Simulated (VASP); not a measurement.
# AlGaN2 (P3m1) in VASP: single point with LDA

Aim: the single point of AlGaN2 with LDA.

Everything below comes from runs of VASP 6.6.1. Logs are shortened: lines on timing, memory, paths and dates and some standing lists are left out, and cuts for length are marked.

**1. The cell of the first run**

It takes space group P3m1 (No. 156, trigonal). The conventional cell has a = 3.145 Å, b = 3.145 Å, c = 5.097 Å, α = 90.00°, β = 90.00°, γ = 120.00°. Within 2.5 Å of Al (site symmetry 3m) lie 4 N at 1.89 to 1.90 Å. Ga (site symmetry 3m) has 4 N at 1.93 to 1.96 Å within 2.6 Å. Within 2.5 Å of N (site symmetry 3m) lie 3 Al at 1.90 Å and 1 Ga at 1.96 Å. Within 2.5 Å of N (site symmetry 3m) lie 1 Al at 1.89 Å and 3 Ga at 1.93 Å.

**2. Single point, LDA**

INCAR reads:

```
SYSTEM = AlGaN2
  PREC = Accurate
  ENCUT = 600
  EDIFF = 1E-6
  ISMEAR = 1
  SIGMA = 0.05
  LREAL = .False.
  LASPH = .True.
  NELM = 120
  ALGO = Normal
  ISIF = 2
  LWAVE = .False.
  LCHARG = .True.
  LELF = .True.
  LVHAR = .True.
  NBANDS = 21
  GGA_COMPAT = .False.
```

KPOINTS reads:

```
regular mesh
0
Gamma
  12 12 6
  0 0 0
```

POSCAR reads:

```
AlGaN2
1.0
    3.1452826441      0.0000000000      0.0000000000
   -1.5726413220      2.7238946719      0.0000000000
    0.0000000000      0.0000000000      5.0968937300
Al Ga N
1 1 2
Direct
    0.0000000000      0.0000000000      0.9992637700
    0.6666666667      0.3333333333      0.4971742100
    0.6666666667      0.3333333333      0.1118036400
    0.0000000000      0.0000000000      0.6281583900
```

Potentials or basis: VASP PAW LDA potentials, release 64 (Al, Ga_d, N).

The run is started by

```bash
$ cat potpaw_LDA.64/Al/POTCAR potpaw_LDA.64/Ga_d/POTCAR potpaw_LDA.64/N/POTCAR > POTCAR
$ mpirun -np 1 vasp_std > vasp.out
```

OUTCAR:

```text
SYSTEM = AlGaN2
   PREC = Accurate
   ENCUT = 600
   EDIFF = 1E-6
   ISMEAR = 1
   LREAL = .False.
   LASPH = .True.
   NELM = 120
   ISIF = 2

 ion  position               nearest neighbor table
   1  0.000  0.000  0.999-   4 1.89   3 1.90   3 1.90   3 1.90   2 3.12   2 3.12   2 3.12   2 3.14
                             2 3.14   2 3.14
   2  0.667  0.333  0.497-   4 1.93   4 1.93   4 1.93   3 1.96   1 3.12   1 3.12   1 3.12   1 3.14
                             1 3.14   1 3.14
   3  0.667  0.333  0.112-   1 1.90   1 1.90   1 1.90   2 1.96
   4  0.000  0.000  0.628-   1 1.89   2 1.93   2 1.93   2 1.93

  LATTYP: Found a hexagonal cell.
 ALAT       =     3.1452826441
 C/A-ratio  =     1.6204883016

  Lattice vectors:

 A1 = (   3.1452826441,   0.0000000000,   0.0000000000)
 A2 = (  -1.5726413220,   2.7238946719,   0.0000000000)
 A3 = (   0.0000000000,   0.0000000000,   5.0968937300)

Analysis of symmetry for initial positions (statically):
=====================================================================
 Subroutine PRICEL returns:
 Original cell was already a primitive cell.

 Routine SETGRP: Setting up the symmetry group for a
 hexagonal supercell.

 Subroutine GETGRP returns: Found  6 space group operations
 (whereof  6 operations were pure point group operations)
 out of a pool of 24 trial point group operations.

The static configuration has the point symmetry C_3v.

Analysis of symmetry for dynamics (positions and initial velocities):
=====================================================================
 Subroutine PRICEL returns:
 Original cell was already a primitive cell.

 Routine SETGRP: Setting up the symmetry group for a
 hexagonal supercell.

 Subroutine GETGRP returns: Found  6 space group operations
 (whereof  6 operations were pure point group operations)
 out of a pool of 24 trial point group operations.

The dynamic configuration has the point symmetry C_3v.

 Subroutine INISYM returns: Found  6 space group operations
 (whereof  6 operations are pure point group operations),
 and found     1 'primitive' translations

----------------------------------------------------------------------------------------

                                     Primitive cell

  volume of cell :      43.6672

  direct lattice vectors                    reciprocal lattice vectors
     3.145282644  0.000000000  0.000000000     0.317936451  0.183560695  0.000000000
    -1.572641322  2.723894672  0.000000000     0.000000000  0.367121391  0.000000000
     0.000000000  0.000000000  5.096893730     0.000000000  0.000000000  0.196197930

  length of vectors
     3.145282644  3.145282644  5.096893730     0.367121391  0.367121391  0.196197930

  position of ions in fractional coordinates (direct lattice)
     0.000000000  0.000000000  0.999263770
     0.666666667  0.333333333  0.497174210
     0.666666667  0.333333333  0.111803640
     0.000000000  0.000000000  0.628158390

  ion indices of the primitive-cell ions
   primitive index   ion index
                 1           1
                 2           2
                 3           3
                 4           4

----------------------------------------------------------------------------------------

 KPOINTS: regular mesh

Automatic generation of k-mesh.
 Grid dimensions read from file:
 generate k-points for:   12   12    6

 Generating k-lattice:

  Cartesian coordinates                     Fractional coordinates (reciprocal lattice)
     0.026494704  0.015296725  0.000000000     0.083333333  0.000000000  0.000000000
     0.000000000  0.030593449  0.000000000     0.000000000  0.083333333  0.000000000
     0.000000000  0.000000000  0.032699655     0.000000000  0.000000000  0.166666667

  Length of vectors
     0.030593449  0.030593449  0.032699655

  Shift w.r.t. Gamma in fractional coordinates (k-lattice)
     0.000000000  0.000000000  0.000000000

 Subroutine IBZKPT returns following result:
 ===========================================

 Found    100 irreducible k-points:

 Following reciprocal coordinates:
            Coordinates               Weight
  0.000000  0.000000  0.000000      1.000000
  0.083333  0.000000  0.000000      6.000000
  0.166667  0.000000  0.000000      6.000000
  0.250000  0.000000  0.000000      6.000000
  0.333333  0.000000  0.000000      6.000000
  0.416667  0.000000  0.000000      6.000000
[... 16 lines left out ...]
  0.166667  0.000000  0.166667      6.000000
  0.000000  0.166667  0.166667      6.000000
 [... further k-points ...]
   k-points           NKPTS =    100   k-points in BZ     NKDIM =    100   number of bands    NBANDS=     21
   number of dos      NEDOS =    301   number of ions     NIONS =      4
   total plane-waves  NPLWV =  32928
   dimension x,y,z NGX =    28 NGY =   28 NGZ =   42
   dimension x,y,z NGXF=    56 NGYF=   56 NGZF=   84
   ions per type =               1   1   2
   NGX,Y,Z   is equivalent  to a cutoff of  14.80, 14.80, 13.70 a.u.
   NGXF,Y,Z  is equivalent  to a cutoff of  29.60, 29.60, 27.40 a.u.
 SYSTEM =  AlGaN2
   PREC   = accura    normal or accurate (medium, high low for compatibility)
   ISTART =      0    job   : 0-new  1-cont  2-samecut
   ICHARG =      2    charge: 1-file 2-atom 10-const
   ISPIN  =      1    spin polarized calculation?
   LNONCOLLINEAR =      F non collinear calculations
   LSORBIT =      F    spin-orbit coupling
   LASPH  =      T    aspherical Exc in radial PAW
   ENCUT  =  600.0 eV  44.10 Ry    6.64 a.u.   6.28  6.28 10.18*2*pi/ulx,y,z
   NELM   =    120;   NELMIN=  2; NELMDL= -5     # of ELM steps
   EDIFF  = 0.1E-05   stopping-criterion for ELM
   LREAL  =      F    real-space projection
   EDIFFG = 0.1E-04   stopping-criterion for IOM
   NSW    =      0    number of steps for IOM
   IBRION =     -1    ionic relax: 0-MD 1-quasi-New 2-CG
   NFREE  =      0    steps in history (QN), initial steepest desc. (CG)
   ISIF   =      2    stress and relaxation
   ISYM   =      2    0-nonsym 1-usesym 2-fastsym
   POTIM  = 0.5000    time-step for ionic-motion
   TEBEG  =    0.0;   TEEND  =   0.0 temperature during run
   PSTRESS=    0.0 pullay stress
   NELECT =      26.0000    total number of electrons
   NUPDOWN=      -1.0000    fix difference up-down
   EMIN   =  10.00;   EMAX   =-10.00  energy-range for DOS
   EFERMI =   0.00;   METHOD = LEGACY
   ISMEAR =     1;   SIGMA  =   0.05  broadening in eV -4-tet -1-fermi 0-gaus
   EFERMI_NEDOS =   21; number of points for ismear=-14 and -15
   IALGO  =     38    algorithm
   IMIX   =      4    mixing-type and parameters
     AMIX     =   0.40;   BMIX     =  1.00
     AMIX_MAG =   1.60;   BMIX_MAG =  1.00
  volume/ion in A,a.u.               =      10.92        73.67
  Fermi-wavevector in a.u.,A,eV,Ry     =   1.377254  2.602633 25.807925  1.896829
  Thomas-Fermi vector in A             =   2.502424
   LORBIT       =      0    0 simple, 1 ext, 2 COOP (PROOUT), +10 PAW based schemes
   GGA     = CA    functional components
   LHFCALC =     F    Hartree Fock is set to
   AEXX    =    0.0000 exact exchange contribution
   IVDW    =     0    specifies the selected vdW correction
   LEPSILON=     F    determine dielectric tensor
   LRPA    =     F    only Hartree local field effects (RPA)
 non-spin polarized calculation
 Methfessel and Paxton  Order N= 1 SIGMA  =   0.05
  energy-cutoff  :      600.00
  volume of cell :       43.67
 maximum number of plane-waves:      1473
 NGX is ok and might be reduce to    28
   NGX = 13   NGY = 13   NGZ = 21

 number of electron      25.9999997 magnetization

 Free energy of the ion-electron system (eV)
  ---------------------------------------------------
  ext. energy  EPLUGINS =         0.00000000
  ---------------------------------------------------
  free energy    TOTEN  =       -30.33322530 eV

  energy without entropy =      -30.33326272  energy(sigma->0) =      -30.33323777

 E-fermi :   5.5463     XC(G=0): -11.7108

 val. band max:        5.5185958561   @ k =   0.0000   0.0000   0.0000
 cond. band min:       8.4212590797   @ k =   0.0000   0.0000   0.0000
 fundamental gap:      2.9026632237
 Fermi energy:         5.5462700997

 k-point     1 :       0.0000    0.0000    0.0000
  band No.  band energies     occupation
      1     -10.0064      2.00000
      2      -8.7791      2.00000
      3      -7.7426      2.00000
      4      -7.7426      2.00000
      5      -7.4712      2.00000
      6      -7.4712      2.00000
[... 13 lines left out ...]
     20      17.5995      0.00000
     21      17.5995      0.00000

 k-point     2 :       0.0833    0.0000    0.0000
  band No.  band energies     occupation
      1      -9.9285      2.00000
      2      -8.7567      2.00000
      3      -7.7299      2.00000
      4      -7.7289      2.00000
      5      -7.4821      2.00000
      6      -7.4718      2.00000
[... 13 lines left out ...]
     20      17.5055      0.00000
     21      17.7137      0.00000

 k-point     3 :       0.1667    0.0000    0.0000
  band No.  band energies     occupation
      1      -9.7137      2.00000
      2      -8.6963      2.00000
      3      -7.6929      2.00000
      4      -7.6813      2.00000
      5      -7.5053      2.00000
      6      -7.4717      2.00000
[... 13 lines left out ...]
     20      17.4512      0.00000
     21      17.9233      0.00000

 k-point     4 :       0.2500    0.0000    0.0000
  band No.  band energies     occupation
      1      -9.4271      2.00000
      2      -8.6060      2.00000
      3      -7.6484      2.00000
      4      -7.6069      2.00000
      5      -7.4836      2.00000
      6      -7.4656      2.00000
[... 13 lines left out ...]
     20      16.9556      0.00000
     21      18.4225      0.00000

 k-point     5 :       0.3333    0.0000    0.0000
  band No.  band energies     occupation
      1      -9.1852      2.00000
      2      -8.4806      2.00000
      3      -7.6141      2.00000
      4      -7.6085      2.00000
      5      -7.4477      2.00000
      6      -7.2678      2.00000
[... 13 lines left out ...]
     20      17.2183      0.00000
     21      19.2361      0.00000

 k-point     6 :       0.4167    0.0000    0.0000
  band No.  band energies     occupation
      1      -9.0635      2.00000
      2      -8.3558      2.00000
      3      -7.6259      2.00000
      4      -7.5980      2.00000
      5      -7.4247      2.00000
      6      -6.9339      2.00000
[... 13 lines left out ...]
     20      17.8739      0.00000
     21      19.4178      0.00000

 k-point     7 :       0.5000    0.0000    0.0000
  band No.  band energies     occupation
      1      -9.0319      2.00000
      2      -8.3057      2.00000
      3      -7.6328      2.00000
      4      -7.5940      2.00000
      5      -7.4141      2.00000
      6      -6.7339      2.00000
[... 13 lines left out ...]
     20      18.1411      0.00000
     21      19.3969      0.00000
[... 291 lines left out ...]
      1      -9.9194      2.00000
      2      -8.8069      2.00000
      3      -7.7426      2.00000
      4      -7.7426      2.00000
      5      -7.4716      2.00000
      6      -7.4716      2.00000
[... 13 lines left out ...]
     20      17.3660      0.00000
     21      17.3660      0.00000

 k-point    21 :       0.0833    0.0000    0.1667
  band No.  band energies     occupation
      1      -9.8443      2.00000
      2      -8.7797      2.00000
      3      -7.7300      2.00000
      4      -7.7290      2.00000
      5      -7.4830      2.00000
      6      -7.4721      2.00000
[... 13 lines left out ...]
     20      17.3898      0.00000
     21      17.4261      0.00000

 k-point    22 :       0.0000    0.0833    0.1667
  band No.  band energies     occupation
      1      -9.8446      2.00000
      2      -8.7791      2.00000
      3      -7.7290      2.00000
      4      -7.7289      2.00000
      5      -7.4836      2.00000
      6      -7.4721      2.00000
[... 13 lines left out ...]
     20      17.2188      0.00000
     21      17.6412      0.00000

 k-point    23 :       0.1667    0.0000    0.1667
  band No.  band energies     occupation
      1      -9.6385      2.00000
      2      -8.7069      2.00000
      3      -7.6929      2.00000
      4      -7.6832      2.00000
      5      -7.5043      2.00000
      6      -7.4720      2.00000
[... 13 lines left out ...]
     20      17.4500      0.00000
     21      17.7045      0.00000

 k-point    24 :       0.0000    0.1667    0.1667
  band No.  band energies     occupation
      1      -9.6411      2.00000
      2      -8.7028      2.00000
      3      -7.6931      2.00000
      4      -7.6740      2.00000
      5      -7.5104      2.00000
      6      -7.4720      2.00000
[... 13 lines left out ...]
     20      17.1028      0.00000
     21      18.0158      0.00000

 [... further k-points ...]

------------------------ aborting loop because EDIFF is reached ----------------------------------------

  FORCE on cell =-STRESS in cart. coord.  units (eV):
  Direction    XX          YY          ZZ          XY          YZ          ZX
  --------------------------------------------------------------------------------------
  -------------------------------------------------------------------------------------
  Total       -1.1763525     -1.1763525     -1.1190750     -0.0000000     -0.0000000     -0.0000000
  in kB      -43.1611006    -43.1611006    -41.0595516     -0.0000000     -0.0000000     -0.0000000
  external PRESSURE =     -42.4605843 kB  Pullay stress =       0.0000000 kB

 VOLUME and BASIS-vectors are now :
 -----------------------------------------------------------------------------
  energy-cutoff  :      600.00
  volume of cell :       43.67
      direct lattice vectors                 reciprocal lattice vectors
     3.145282644  0.000000000  0.000000000     0.317936451  0.183560695  0.000000000
    -1.572641322  2.723894672  0.000000000     0.000000000  0.367121391  0.000000000
     0.000000000  0.000000000  5.096893730     0.000000000  0.000000000  0.196197930

 POSITION                                       TOTAL-FORCE (eV/Angst)
 -----------------------------------------------------------------------------------
      0.00000      0.00000      5.09314         0.000000     -0.000000      0.024023
      1.57264      0.90796      2.53404        -0.000000     -0.000000      0.010368
      1.57264      0.90796      0.56985        -0.000000      0.000000      0.119000
      0.00000      0.00000      3.20166         0.000000     -0.000000     -0.153391
 -----------------------------------------------------------------------------------
    total drift:                               -0.000000     -0.000000     -0.000235

  FREE ENERGIE OF THE ION-ELECTRON SYSTEM (eV)
  ---------------------------------------------------
  free  energy   TOTEN  =       -30.3332252971 eV

  energy  without entropy=      -30.3332627167  energy(sigma->0) =      -30.33323777
```

Wall time 1.8 min (1 thread of Intel Xeon (Emerald Rapids), shared host); peak memory 0.23 GiB.

Results:

| Item | Value |
| --- | --- |
| Free energy | -30.3332 eV |
| Pressure | -4.2 GPa |
| Largest force | 0.153 eV/Å |
| Band gap on the k mesh | 2.90 eV |

Forces on the atoms (eV/Å):
```
Al   0.000  0.000  0.024
Ga   0.000  0.000  0.010
N    0.000  0.000  0.119
N    0.000  0.000 -0.153
```

Levels at points of the mesh, in eV from the valence-band top:
| k point | band 9 | band 10 | band 11 | band 12 | band 13 | band 14 | band 15 | band 16 | band 17 | band 18 |
| --- | --- | --- | --- | --- | --- | --- | --- | --- | --- | --- |
| (0.00, 0.00, 0.00) | -1.10 | -1.10 | -0.12 | 0.00 | 0.00 | 2.90 | 5.47 | 9.57 | 10.37 | 10.37 |
| (0.50, 0.00, 0.00) | -4.67 | -3.89 | -2.47 | -2.12 | -0.87 | 5.10 | 5.75 | 6.69 | 9.63 | 10.41 |
| (0.00, 0.00, 0.50) | -3.09 | -0.90 | -0.90 | -0.22 | -0.22 | 4.87 | 5.62 | 8.80 | 9.49 | 10.42 |
| (0.50, 0.00, 0.50) | -5.75 | -1.96 | -1.84 | -1.65 | -1.44 | 4.43 | 4.98 | 7.63 | 8.89 | 10.15 |

Caveat: the cell stands under tension.
